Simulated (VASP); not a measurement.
Crystal: Co.

```xyz
3
Lattice="3.9701 0.0000 0.0000 -1.9851 3.4382 0.0000 0.0000 0.0000 2.4337" Properties=species:S:1:pos:R:3 pbc="T T T"
Co    0.0000    0.0000    0.0000
Co    0.0000    2.2922    1.2168
Co    1.9851    1.1461    1.2168
```

This isn't the form of Co at room conditions, which is hcp.

* Program: VASP 6.6.1
* Task: relaxation of cell and atoms
* Functional: PBE
* Potentials or basis: VASP PAW PBE potentials, release 64 (Co)
* Cutoff: 600 eV
* k mesh: 9 × 9 × 13
* Occupations: fermi-dirac, width 0.1 eV
* Spin: no spin polarisation

At the start: pressure -10.5 GPa; volume 11.07 Å³/atom.

Problem. How do energy, volume and symmetry change on relaxing?

Solution. Over 5 steps the energy falls by 18.6 meV/atom and the volume is 10.54 Å³/atom (-4.8 %); space group P6/mmm (No. 191, to 0.1 Å) before and after.

The path:
| step | energy change (eV) | largest force (eV/Å) | pressure (GPa) | volume (Å³) |
| --- | --- | --- | --- | --- |
| 1 | 0.0000 | 0.0000 | -10.46 | 33.22 |
| 2 | 0.0227 | 0.0000 | 15.30 | 29.86 |
| 3 | -0.0557 | 0.0000 | -0.12 | 31.62 |
| 4 | -0.0557 | 0.0000 | 0.12 | 31.58 |
| 5 | -0.0558 | 0.0000 | -0.11 | 31.62 |

Final structure:
```
CELL_PARAMETERS angstrom
3.90581 0.00000 0.00000
-1.95290 3.38253 0.00000
0.00000 0.00000 2.39307
ATOMIC_POSITIONS crystal
Co 0.00000 0.00000 0.00000
Co 0.33333 0.66667 0.50000
Co 0.66667 0.33333 0.50000
```

Caveat: the run has no spin polarisation.

Time and hardware: the PBE cell relaxation behind this (3 atoms in its input) took 6.2 min (wall time) on one MPI rank of AMD EPYC 7R43 (Zen 3). Command: `mpirun -np 1 vasp_std > vasp.out`. The host was shared with other jobs, which can slow a run.
